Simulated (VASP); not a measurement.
# InF (zincblende type) (F-43m) in VASP: settings compared

Aim: see how the results for InF (zincblende type) move with the level of theory and the settings. Levels: LDA, PBEsol, r2SCAN. Tasks: electric field gradients.

All numbers are computed with VASP 6.6.1; they aren't measurements. Logs are shortened: lines on timing, memory, paths and dates and some standing lists are left out, and cuts for length are marked.

**1. The cell of the first run**

It takes space group F-43m (No. 216, cubic). The conventional cell has a = 6.009 Å, b = 6.009 Å, c = 6.009 Å, α = 90.00°, β = 90.00°, γ = 90.00°. Within 3.4 Å of In (site symmetry -43m) lie 4 F at 2.60 Å. F (site symmetry -43m) has 4 In at 2.60 Å within 3.4 Å.

**2. Electric field gradients, LDA**

INCAR reads:

```
PREC     = Accurate       # precision mode
ENCUT    = 520            # plane-wave cutoff, eV
EDIFF    = 1E-8           # SCF threshold, eV
ISMEAR   = -1             # smearing method
SIGMA    = 0.05           # smearing width, eV
LREAL    = F              # projectors in reciprocal space
LASPH    = T              # aspherical terms in the spheres
NELM     = 60             # most SCF steps
ALGO     = Normal         # electronic algorithm
ISIF     = 2              # what is computed and relaxed
LWAVE    = F              # write WAVECAR
LCHARG   = F              # write CHGCAR
LEFG     = T            
NBANDS   = 17             # bands
```

KPOINTS reads:

```
regular mesh
0
Gamma
  13 13 13
```

POSCAR reads:

```
InF
1.0
    0.0000000000      3.0044857670      3.0044857670
    3.0044857670      0.0000000000      3.0044857670
    3.0044857670      3.0044857670      0.0000000000
In F
1 1
Direct
    0.0000000000      0.0000000000      0.0000000000
    0.2500000000      0.2500000000      0.2500000000
```

Potentials or basis: VASP PAW LDA potentials, release 64 (In_d, F).

Run with:

```console
> cat potpaw_LDA.64/In_d/POTCAR potpaw_LDA.64/F/POTCAR > POTCAR
> mpirun -np 1 vasp_std > vasp.out
```

OUTCAR:

```text
PREC = Accurate
   ENCUT = 520
   EDIFF = 1E-8
   ISMEAR = -1
   LREAL = F
   LASPH = T
   NELM = 60
   ISIF = 2

 ion  position               nearest neighbor table
   1  0.000  0.000  0.000-   2 2.60   2 2.60   2 2.60   2 2.60
   2  0.250  0.250  0.250-   1 2.60   1 2.60   1 2.60   1 2.60

  LATTYP: Found a face centered cubic cell.
 ALAT       =     6.0089715340

  Lattice vectors:

 A1 = (   0.0000000000,   3.0044857670,   3.0044857670)
 A2 = (   3.0044857670,   0.0000000000,   3.0044857670)
 A3 = (   3.0044857670,   3.0044857670,   0.0000000000)

Analysis of symmetry for initial positions (statically):
=====================================================================
 Subroutine PRICEL returns:
 Original cell was already a primitive cell.

 Routine SETGRP: Setting up the symmetry group for a
 face centered cubic supercell.

 Subroutine GETGRP returns: Found 24 space group operations
 (whereof 24 operations were pure point group operations)
 out of a pool of 48 trial point group operations.

The static configuration has the point symmetry T_d .

Analysis of symmetry for dynamics (positions and initial velocities):
=====================================================================
 Subroutine PRICEL returns:
 Original cell was already a primitive cell.

 Routine SETGRP: Setting up the symmetry group for a
 face centered cubic supercell.

 Subroutine GETGRP returns: Found 24 space group operations
 (whereof 24 operations were pure point group operations)
 out of a pool of 48 trial point group operations.

The dynamic configuration has the point symmetry T_d .

 Subroutine INISYM returns: Found 24 space group operations
 (whereof 24 operations are pure point group operations),
 and found     1 'primitive' translations

----------------------------------------------------------------------------------------

                                     Primitive cell

  volume of cell :      54.2426

  direct lattice vectors                    reciprocal lattice vectors
     0.000000000  3.004485767  3.004485767    -0.166417829  0.166417829  0.166417829
     3.004485767  0.000000000  3.004485767     0.166417829 -0.166417829  0.166417829
     3.004485767  3.004485767  0.000000000     0.166417829  0.166417829 -0.166417829

  length of vectors
     4.248984520  4.248984520  4.248984520     0.288244136  0.288244136  0.288244136

  position of ions in fractional coordinates (direct lattice)
     0.000000000  0.000000000  0.000000000
     0.250000000  0.250000000  0.250000000

  ion indices of the primitive-cell ions
   primitive index   ion index
                 1           1
                 2           2

----------------------------------------------------------------------------------------

 KPOINTS: regular mesh

Automatic generation of k-mesh.
 Grid dimensions read from file:
 generate k-points for:   13   13   13

 Generating k-lattice:

  Cartesian coordinates                     Fractional coordinates (reciprocal lattice)
    -0.012801371  0.012801371  0.012801371     0.076923077  0.000000000  0.000000000
     0.012801371 -0.012801371  0.012801371     0.000000000  0.076923077  0.000000000
     0.012801371  0.012801371 -0.012801371     0.000000000  0.000000000  0.076923077

  Length of vectors
     0.022172626  0.022172626  0.022172626

  Shift w.r.t. Gamma in fractional coordinates (k-lattice)
     0.000000000  0.000000000  0.000000000

 Subroutine IBZKPT returns following result:
 ===========================================

 Found     84 irreducible k-points:

 Following reciprocal coordinates:
            Coordinates               Weight
  0.000000  0.000000  0.000000      1.000000
  0.076923  0.000000  0.000000      8.000000
  0.153846  0.000000  0.000000      8.000000
  0.230769  0.000000  0.000000      8.000000
  0.307692  0.000000  0.000000      8.000000
  0.384615  0.000000  0.000000      8.000000
[... 16 lines left out ...]
  0.384615  0.153846  0.000000     24.000000
  0.461538  0.153846  0.000000     24.000000
 [... further k-points ...]
   k-points           NKPTS =     84   k-points in BZ     NKDIM =     84   number of bands    NBANDS=     17
   number of dos      NEDOS =    301   number of ions     NIONS =      2
   total plane-waves  NPLWV =  32768
   dimension x,y,z NGX =    32 NGY =   32 NGZ =   32
   dimension x,y,z NGXF=    64 NGYF=   64 NGZF=   64
   ions per type =               1   1
   NGX,Y,Z   is equivalent  to a cutoff of  12.52, 12.52, 12.52 a.u.
   NGXF,Y,Z  is equivalent  to a cutoff of  25.04, 25.04, 25.04 a.u.
 SYSTEM =  unknown system
   PREC   = accura    normal or accurate (medium, high low for compatibility)
   ISTART =      0    job   : 0-new  1-cont  2-samecut
   ICHARG =      2    charge: 1-file 2-atom 10-const
   ISPIN  =      1    spin polarized calculation?
   LNONCOLLINEAR =      F non collinear calculations
   LSORBIT =      F    spin-orbit coupling
   LASPH  =      T    aspherical Exc in radial PAW
   ENCUT  =  520.0 eV  38.22 Ry    6.18 a.u.   7.90  7.90  7.90*2*pi/ulx,y,z
   NELM   =     60;   NELMIN=  2; NELMDL= -5     # of ELM steps
   EDIFF  = 0.1E-07   stopping-criterion for ELM
   LREAL  =      F    real-space projection
   EDIFFG = 0.1E-06   stopping-criterion for IOM
   NSW    =      0    number of steps for IOM
   IBRION =     -1    ionic relax: 0-MD 1-quasi-New 2-CG
   NFREE  =      0    steps in history (QN), initial steepest desc. (CG)
   ISIF   =      2    stress and relaxation
   ISYM   =      2    0-nonsym 1-usesym 2-fastsym
   POTIM  = 0.5000    time-step for ionic-motion
   TEBEG  =    0.0;   TEEND  =   0.0 temperature during run
   PSTRESS=    0.0 pullay stress
   NELECT =      20.0000    total number of electrons
   NUPDOWN=      -1.0000    fix difference up-down
   EMIN   =  10.00;   EMAX   =-10.00  energy-range for DOS
   EFERMI =   0.00;   METHOD = LEGACY
   ISMEAR =    -1;   SIGMA  =   0.05  broadening in eV -4-tet -1-fermi 0-gaus
   EFERMI_NEDOS =   21; number of points for ismear=-14 and -15
   IALGO  =     38    algorithm
   IMIX   =      4    mixing-type and parameters
     AMIX     =   0.40;   BMIX     =  1.00
     AMIX_MAG =   1.60;   BMIX_MAG =  1.00
  volume/ion in A,a.u.               =      27.12       183.02
  Fermi-wavevector in a.u.,A,eV,Ry     =   1.173919  2.218385 18.749986  1.378085
  Thomas-Fermi vector in A             =   2.310324
   LORBIT       =      0    0 simple, 1 ext, 2 COOP (PROOUT), +10 PAW based schemes
   GGA     = CA    functional components
   LHFCALC =     F    Hartree Fock is set to
   AEXX    =    0.0000 exact exchange contribution
   IVDW    =     0    specifies the selected vdW correction
   LEPSILON=     F    determine dielectric tensor
   LRPA    =     F    only Hartree local field effects (RPA)
 non-spin polarized calculation
  energy-cutoff  :      520.00
  volume of cell :       54.24
 maximum number of plane-waves:      1476
   NGX = 15   NGY = 15   NGZ = 15

 number of electron      20.0000010 magnetization

 Free energy of the ion-electron system (eV)
  ---------------------------------------------------
  ext. energy  EPLUGINS =         0.00000000
  ---------------------------------------------------
  free energy    TOTEN  =        -8.25725401 eV

  energy without entropy =       -8.25725401  energy(sigma->0) =       -8.25725401

 E-fermi :   2.1475     XC(G=0):  -8.3801

 val. band max:        1.1717199497   @ k =  -0.4615   0.4615   0.0000
 cond. band min:       3.0292021775   @ k =  -0.4615   0.4615   0.0000
 fundamental gap:      1.8574822278
 Fermi energy:         2.1474973538

 k-point     1 :       0.0000    0.0000    0.0000
  band No.  band energies     occupation
      1     -20.2658      2.00000
      2     -11.9771      2.00000
      3     -11.9771      2.00000
      4     -11.9771      2.00000
      5     -11.9326      2.00000
      6     -11.9326      2.00000
[... 9 lines left out ...]
     16      13.1792      0.00000
     17      13.1792      0.00000

 k-point     2 :       0.0769    0.0000    0.0000
  band No.  band energies     occupation
      1     -20.2644      2.00000
      2     -11.9754      2.00000
      3     -11.9754      2.00000
      4     -11.9730      2.00000
      5     -11.9326      2.00000
      6     -11.9326      2.00000
[... 9 lines left out ...]
     16      13.0841      0.00000
     17      13.0841      0.00000
[... 421 lines left out ...]
 k-point    24 :       0.4615    0.1538    0.0000
  band No.  band energies     occupation
      1     -20.2423      2.00000
      2     -11.9623      2.00000
      3     -11.9539      2.00000
      4     -11.9294      2.00000
      5     -11.9150      2.00000
      6     -11.8962      2.00000
[... 9 lines left out ...]
     16      13.2120      0.00000
     17      14.4499      0.00000

 [... further k-points ...]

------------------------ aborting loop because EDIFF is reached ----------------------------------------

  FORCE on cell =-STRESS in cart. coord.  units (eV):
  Direction    XX          YY          ZZ          XY          YZ          ZX
  --------------------------------------------------------------------------------------
  -------------------------------------------------------------------------------------
  Total       -1.2107180     -1.2107180     -1.2107180      0.0000000      0.0000000      0.0000000
  in kB      -35.7612864    -35.7612864    -35.7612864      0.0000000      0.0000000      0.0000000
  external PRESSURE =     -35.7612864 kB  Pullay stress =       0.0000000 kB

 VOLUME and BASIS-vectors are now :
 -----------------------------------------------------------------------------
  energy-cutoff  :      520.00
  volume of cell :       54.24
      direct lattice vectors                 reciprocal lattice vectors
     0.000000000  3.004485767  3.004485767    -0.166417829  0.166417829  0.166417829
     3.004485767  0.000000000  3.004485767     0.166417829 -0.166417829  0.166417829
     3.004485767  3.004485767  0.000000000     0.166417829  0.166417829 -0.166417829

 POSITION                                       TOTAL-FORCE (eV/Angst)
 -----------------------------------------------------------------------------------
      0.00000      0.00000      0.00000         0.000000      0.000000     -0.000000
      1.50224      1.50224      1.50224        -0.000000     -0.000000      0.000000
 -----------------------------------------------------------------------------------
    total drift:                               -0.000000     -0.000000      0.000000

  FREE ENERGIE OF THE ION-ELECTRON SYSTEM (eV)
  ---------------------------------------------------
  free  energy   TOTEN  =        -8.2572540090 eV

  energy  without entropy=       -8.2572540084  energy(sigma->0) =       -8.25725401

 Electric field gradients (V/A^2)
---------------------------------------------------------------------
 ion       V_xx      V_yy      V_zz      V_xy      V_xz      V_yz
---------------------------------------------------------------------
   1       0.000     0.000    -0.000     0.001     0.001     0.001
   2       0.000    -0.000     0.000     0.005     0.005     0.005
---------------------------------------------------------------------

 Electric field gradients after diagonalization (V/A^2)
 (convention: |V_zz| > |V_xx| > |V_yy|)
----------------------------------------------------------------------
 ion       V_xx      V_yy      V_zz     asymmetry (V_yy - V_xx)/ V_zz
----------------------------------------------------------------------
   1      -0.001    -0.001     0.001       0.000
   2      -0.005    -0.005     0.010       0.000
----------------------------------------------------------------------

           NMR quadrupolar parameters

 Cq : quadrupolar parameter    Cq=e*Q*V_zz/h
 eta: asymmetry parameters     (V_yy - V_xx)/ V_zz
 Q  : nuclear electric quadrupole moment in mb (millibarn)
----------------------------------------------------------------------
 ion       Cq(MHz)       eta       Q (mb)
----------------------------------------------------------------------
   1       0.000       0.000       1.000
   2       0.000       0.000       1.000
----------------------------------------------------------------------
```

Run time: 27 s. Hardware: 1 thread of Intel Xeon 6975P-C (Granite Rapids), shared host; peak memory 0.2 GiB.

What came out:

| Property | Result |
| --- | --- |
| Free energy | -8.2573 eV |
| Pressure | -3.6 GPa |
| Band gap on the k mesh | 1.86 eV |
| Largest electric field gradient by atom | under 0.05 V/Å² on every atom |

Caveat: the cell stands under tension; spin-orbit coupling is left out, which moves the levels of the heavy elements; an odd mesh through Γ misses points on the zone boundary, where band edges can lie.

**3. Electric field gradients, PBEsol**

INCAR reads:

```
SYSTEM = InF
PREC = Accurate ; ENCUT = 520
EDIFF = 1E-8 ; ISMEAR = -1
SIGMA = 0.05 ; LREAL = .False.
LASPH = .True. ; NELM = 60
ALGO = Normal ; ISIF = 2
LWAVE = .False. ; LCHARG = .False.
GGA = PS ; LEFG = .True.
NBANDS = 17
```

KPOINTS reads:

```
Automatic mesh
0
Gamma
  13 13 13
  0 0 0
```

POSCAR is that of step 2.

Potentials or basis: VASP PAW PBE potentials, release 64 (In_d, F).

Run with:

```console
> cat potpaw_PBE.64/In_d/POTCAR potpaw_PBE.64/F/POTCAR > POTCAR
> mpirun -np 1 vasp_std > vasp.out
```

OUTCAR:

```text
SYSTEM = InF
   PREC = Accurate
   ENCUT = 520
   EDIFF = 1E-8
   ISMEAR = -1
   LREAL = .False.
   LASPH = .True.
   NELM = 60
   ISIF = 2
   GGA = PS

 ion  position               nearest neighbor table
   1  0.000  0.000  0.000-   2 2.60   2 2.60   2 2.60   2 2.60
   2  0.250  0.250  0.250-   1 2.60   1 2.60   1 2.60   1 2.60

  LATTYP: Found a face centered cubic cell.
 ALAT       =     6.0089715340

  Lattice vectors:

 A1 = (   0.0000000000,   3.0044857670,   3.0044857670)
 A2 = (   3.0044857670,   0.0000000000,   3.0044857670)
[... 691 lines left out ...]
  ---------------------------------------------------
  free  energy   TOTEN  =        -7.7531885162 eV

  energy  without entropy=       -7.7531885155  energy(sigma->0) =       -7.75318852

 Electric field gradients (V/A^2)
---------------------------------------------------------------------
 ion       V_xx      V_yy      V_zz      V_xy      V_xz      V_yz
---------------------------------------------------------------------
   1      -0.000     0.000     0.000     0.001     0.001     0.001
   2       0.000     0.000     0.000     0.005     0.005     0.005
---------------------------------------------------------------------

 Electric field gradients after diagonalization (V/A^2)
 (convention: |V_zz| > |V_xx| > |V_yy|)
----------------------------------------------------------------------
 ion       V_xx      V_yy      V_zz     asymmetry (V_yy - V_xx)/ V_zz
----------------------------------------------------------------------
   1      -0.001    -0.001     0.001       0.000
   2      -0.005    -0.005     0.010       0.000
----------------------------------------------------------------------

           NMR quadrupolar parameters

 Cq : quadrupolar parameter    Cq=e*Q*V_zz/h
 eta: asymmetry parameters     (V_yy - V_xx)/ V_zz
 Q  : nuclear electric quadrupole moment in mb (millibarn)
----------------------------------------------------------------------
 ion       Cq(MHz)       eta       Q (mb)
----------------------------------------------------------------------
   1       0.000       0.000       1.000
   2       0.000       0.000       1.000
----------------------------------------------------------------------
```

OSZICAR:

```text
N       E                     dE             d eps       ncg     rms          rms(c)
DAV:   1     0.163835598572E+03    0.16384E+03   -0.99264E+03  2881   0.133E+03
DAV:   2     0.605381704368E+01   -0.15778E+03   -0.14970E+03  3053   0.337E+02
DAV:   3    -0.853758269477E+01   -0.14591E+02   -0.14514E+02  3299   0.106E+02
DAV:   4    -0.888436667789E+01   -0.34678E+00   -0.34658E+00  3496   0.177E+01
DAV:   5    -0.889908242031E+01   -0.14716E-01   -0.14715E-01  3817   0.327E+00    0.559E+00
DAV:   6    -0.781949807672E+01    0.10796E+01   -0.45243E+00  4356   0.170E+01    0.301E+00
DAV:   7    -0.778100827721E+01    0.38490E-01   -0.34431E-01  2948   0.346E+00    0.117E+00
DAV:   8    -0.775333685704E+01    0.27671E-01   -0.45846E-02  3145   0.181E+00    0.247E-01
DAV:   9    -0.775240213051E+01    0.93473E-03   -0.85904E-03  3900   0.691E-01    0.117E-01
DAV:  10    -0.775329294328E+01   -0.89081E-03   -0.20425E-03  3004   0.350E-01    0.767E-02
DAV:  11    -0.775317890736E+01    0.11404E-03   -0.53236E-04  4411   0.166E-01    0.423E-02
DAV:  12    -0.775318783906E+01   -0.89317E-05   -0.50368E-05  3126   0.430E-02    0.213E-02
DAV:  13    -0.775318987697E+01   -0.20379E-05   -0.19632E-05  3261   0.327E-02    0.942E-03
DAV:  14    -0.775318849964E+01    0.13773E-05   -0.74246E-06  4413   0.201E-02    0.318E-03
DAV:  15    -0.775318852170E+01   -0.22068E-07   -0.60818E-07  3140   0.456E-03    0.164E-03
DAV:  16    -0.775318851618E+01    0.55279E-08   -0.22533E-08  3266   0.120E-03
   1 F= -.77531885E+01 E0= -.77531885E+01  d E =-.657940E-09
```

Run time: 27 s. Hardware: 1 thread of Intel Xeon 6975P-C (Granite Rapids), shared host; peak memory 0.22 GiB.

What came out:

```
Free energy                             : -7.7532 eV
Pressure                                : -2.0 GPa
Band gap on the k mesh                  : 1.85 eV
Largest electric field gradient by atom : under 0.05 V/Å² on every atom
```

Levels at points of the mesh, in eV from the valence-band top:
```
           k point  band 7  band 8  band 9  band 10  band 11  band 12  band 13  band 14
(0.00, 0.00, 0.00)   -3.83   -3.36   -3.36    -3.36     6.37     6.37     6.37     9.51
```

Caveat: the PAW data sets were made with another functional, which shifts forces and pressure a little; spin-orbit coupling is left out, which moves the levels of the heavy elements; an odd mesh through Γ misses points on the zone boundary, where band edges can lie.

(Part 1 of 2 ends here.)
